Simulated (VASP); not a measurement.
# TaF3: single point with PBE

Crystal: TaF3.

```xyz
4
Lattice="3.9012 0.0000 0.0000 0.0000 3.9012 0.0000 0.0000 0.0000 3.9012" Properties=species:S:1:pos:R:3 pbc="T T T"
Ta   -0.0054    0.0006    0.0021
F     1.9838    0.0032    0.0038
F    -0.0166    1.9322   -0.0240
F     0.0347    0.0097    1.9508
```

```yaml
Program: VASP 6.6.1
Task: single point
Functional: PBE
Potentials_or_basis: VASP PAW PBE potentials, release 64 (Ta_pv, F)
Cutoff: 600 eV
k_mesh: 3 × 3 × 3
Occupations: fermi-dirac, width 0.1 eV
Spin: no spin polarisation
Dipole_correction: no
Further_INCAR_settings: ALGO = Normal; EDIFF = 1e-06; NBANDS = 24
```

```
Pressure               : 27.3 GPa
Largest force          : 1.639 eV/Å
Band gap on the k mesh : zero (band 16 reaches 5.88 eV, above the bottom of band 17 at 3.69 eV)
```

Forces in eV/Å, atoms in the order of the input:
```
Ta   1.494 -0.662 -0.135
F   -1.420 -0.008  0.001
F    0.017  0.693  0.062
F   -0.091 -0.022  0.071
```

Stress tensor (GPa, compression positive):
```
27.50 -0.02  0.00
-0.02 27.27 -0.03
 0.00 -0.03 27.07
```

Levels at points of the mesh, in eV from the Fermi level:
```tsv
k point	band 11	band 12	band 13	band 14	band 15	band 16	band 17	band 18	band 19	band 20
(0.00, 0.00, 0.00)	-9.20	-9.18	-9.16	-9.16	-9.15	-1.24	-1.24	-1.23	-0.46	2.61
```

Run time: 19 s on 1 thread of Intel(R) Xeon(R) 6975P-C (Granite Rapids), on a shared host, peak memory 0.18 GiB.

Caveat: the k points lie up to 0.54 Å⁻¹ apart; spin-orbit coupling is left out, which moves the levels of the heavy elements; forces of over 1 eV/Å act on the atoms, so gaps and moduli don't describe the material at rest.
